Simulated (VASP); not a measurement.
A run of VASP 6.6.1 is set up as follows.

Contents of INCAR:

```
PREC = Accurate ; ENCUT = 520
EDIFF = 1E-6 ; ISMEAR = -1
SIGMA = 0.01 ; LREAL = Auto
LASPH = True ; NELM = 80
ALGO = Normal ; ISIF = 2
LWAVE = False ; LCHARG = True
GGA = PE ; LELF = True
LVHAR = True ; NELECT = 286.0
NBANDS = 186
```

Contents of KPOINTS:

```
Automatic mesh
0
Gamma
  1 1 1
  0.25 0.25 0.25
```

POSCAR

```
MgAl35N36
1.0
    9.3892708692      0.0000000866      0.0000000000
   -4.6946355096      8.1313470524      0.0000000000
    0.0000000000      0.0000000000     10.0348065929
Al N Mg
35 36 1
Direct
    0.2217572387      0.1107052630      0.2496207374
    0.1093193718      0.2212619490      0.4996570106
    0.2215872758      0.1107199282      0.7497899202
    0.1099256871      0.2201871161      0.9995458372
    0.2191149251      0.4423381941      0.2493291073
    0.1100910560      0.5554193197      0.4999997872
    0.2192083855      0.4428691689      0.7502640076
    0.1099260020      0.5559764401      0.9992181216
    0.2215884414      0.7775062090      0.2496634243
    0.1106542747      0.8890262967      0.4995169630
    0.2215874847      0.7778587931      0.7496345105
    0.1107200274      0.8887965648      0.9999370337
    0.5558409184      0.1107962189      0.2496397260
    0.4436851405      0.2199251837      0.5005647150
    0.5559126263      0.1113562205      0.7499009009
    0.4430151570      0.2199418066      0.9993345745
    0.5559300332      0.4424896673      0.2483517240
    0.5564796154      0.4427815892      0.7508183912
    0.4438903397      0.5550998766      0.9995298453
    0.5560705892      0.7787265017      0.2488669946
    0.4438693491      0.8897366278      0.4999697778
    0.5568052729      0.7803917872      0.7509186936
    0.4434167565      0.8892495122      0.9994453595
    0.8886611039      0.1111319636      0.2500846132
    0.7779233674      0.2220960672      0.4994747018
    0.8886045354      0.1115639085      0.7497991899
    0.7776061339      0.2220210142      1.0001443304
    0.8882746248      0.4437342144      0.2494867722
    0.7794443434      0.5563146299      0.5002910949
    0.8883488735      0.4438979611      0.7498467706
    0.7787129314      0.5559701384      0.9994767917
    0.8888938705      0.7778304545      0.2497677422
    0.7790481236      0.8911261634      0.4999768256
    0.8888015742      0.7780782957      0.7497104440
    0.7787658033      0.8897783488      0.9995465057
    0.2218848698      0.1112773089      0.4407154713
    0.1105429855      0.2206257396      0.1893342158
    0.2214663646      0.1106385796      0.9400852122
    0.1108399452      0.2218165107      0.6909617733
    0.2063895854      0.4366862432      0.4370045662
    0.1108222334      0.5558634936      0.1896026217
    0.2210916643      0.4440520067      0.9425174015
    0.1109430611      0.5556892805      0.6912026205
    0.2216988969      0.7780767699      0.4409721901
    0.1111614734      0.8885645782      0.1904963032
    0.2217137353      0.7781499449      0.9404176402
    0.1110245281      0.8887380642      0.6903070946
    0.5553879068      0.1112482263      0.4402914085
    0.4437297034      0.2204630112      0.1894991954
    0.5555037283      0.1112606851      0.9404186906
    0.4442467397      0.2216206065      0.6913444098
    0.5639687086      0.4358657092      0.4368622677
    0.4440628475      0.5545538746      0.1922326215
    0.5554390784      0.4439656366      0.9429435637
    0.4449897888      0.5557864698      0.7062078899
    0.5634071151      0.7941876967      0.4373388915
    0.4438909093      0.8886112325      0.1900489514
    0.5554144703      0.7784675526      0.9431818640
    0.4444727647      0.8890625752      0.6912737642
    0.8886857842      0.1115576108      0.4402371107
    0.7777872866      0.2218311909      0.1905275637
    0.8882460671      0.1113545618      0.9401271003
    0.7777728639      0.2222187075      0.6901723089
    0.8888723082      0.4447412565      0.4401033684
    0.7788367281      0.5558759267      0.1899440446
    0.8883448486      0.4442384139      0.9403010907
    0.7781885560      0.5555685432      0.6913003943
    0.8884717710      0.7781461364      0.4408054402
    0.7786256674      0.8887906373      0.1899764981
    0.8886458733      0.7780087072      0.9405413426
    0.7782334666      0.8892493174      0.6913018628
    0.4436938306      0.5551124049      0.4961745365
```

Potentials or basis: VASP PAW PBE potentials, release 64 (Al, N, Mg).

The run is started by

```console
$ cat potpaw_PBE.64/Al/POTCAR potpaw_PBE.64/N/POTCAR potpaw_PBE.64/Mg/POTCAR > POTCAR
$ mpirun -np 1 vasp_std > vasp.out
```

Problem. What does it give for the largest force?

Solution. 0.136 eV/Å.

Forces on the atoms (eV/Å):
```
Al   0.067 -0.031  0.007
Al   0.067 -0.024  0.062
Al   0.038 -0.015 -0.030
Al  -0.050  0.071 -0.058
Al   0.067  0.072 -0.088
Al  -0.087  0.051  0.006
Al   0.056  0.035  0.037
Al   0.004  0.033  0.014
Al   0.060  0.001  0.007
Al  -0.004  0.008  0.004
Al   0.068  0.014  0.012
Al  -0.020 -0.009 -0.001
Al   0.004  0.000  0.019
Al  -0.004  0.104 -0.046
Al   0.029 -0.026  0.005
Al  -0.003  0.073 -0.006
Al   0.061  0.028  0.042
Al   0.059  0.024 -0.009
Al  -0.019  0.021 -0.004
Al   0.016  0.027  0.010
Al  -0.028  0.065  0.036
Al   0.016  0.015 -0.014
Al  -0.038  0.048  0.023
Al  -0.017 -0.034 -0.070
Al  -0.112  0.077  0.012
Al   0.013 -0.017  0.006
Al  -0.044  0.034 -0.004
Al   0.056  0.013  0.031
Al  -0.004 -0.062 -0.012
Al   0.042  0.009 -0.004
Al   0.001  0.035  0.005
Al   0.045 -0.035 -0.016
Al   0.017 -0.084  0.037
Al   0.055 -0.028  0.022
Al   0.017 -0.004  0.005
N   -0.010 -0.023  0.001
N   -0.042  0.010  0.067
N    0.030 -0.028  0.026
N   -0.039  0.001 -0.022
N   -0.038 -0.041  0.005
N   -0.050 -0.017  0.011
N    0.021 -0.049  0.013
N   -0.042 -0.020 -0.016
N    0.037 -0.046 -0.022
N   -0.066  0.021  0.000
N    0.018 -0.043 -0.012
N   -0.059  0.021  0.000
N    0.049 -0.051 -0.010
N   -0.056 -0.006  0.012
N    0.045 -0.045 -0.012
N   -0.044 -0.005  0.010
N   -0.032 -0.034  0.023
N   -0.065  0.011  0.001
N    0.025 -0.055  0.003
N   -0.073 -0.042 -0.005
N    0.033 -0.039 -0.041
N   -0.060  0.000 -0.023
N    0.041 -0.036 -0.022
N   -0.057  0.000  0.000
N    0.043 -0.020 -0.012
N   -0.020  0.007  0.007
N    0.051 -0.025  0.019
N   -0.022  0.004 -0.002
N    0.028 -0.036  0.014
N   -0.071  0.016 -0.034
N    0.018 -0.041  0.000
N   -0.050  0.018  0.005
N    0.021  0.022  0.011
N   -0.050  0.036  0.000
N    0.026 -0.017 -0.016
N   -0.052  0.029 -0.024
Mg   0.085  0.032  0.009
```

Caveat: the cell carries a net charge on a neutralising background, which shifts energy and pressure.

Time and hardware: the PBE single point behind this (72 atoms in its input) took 55 min of wall time on one MPI rank of Intel Xeon Platinum 8259CL (Skylake/Cascade Lake). The host was shared with other jobs.
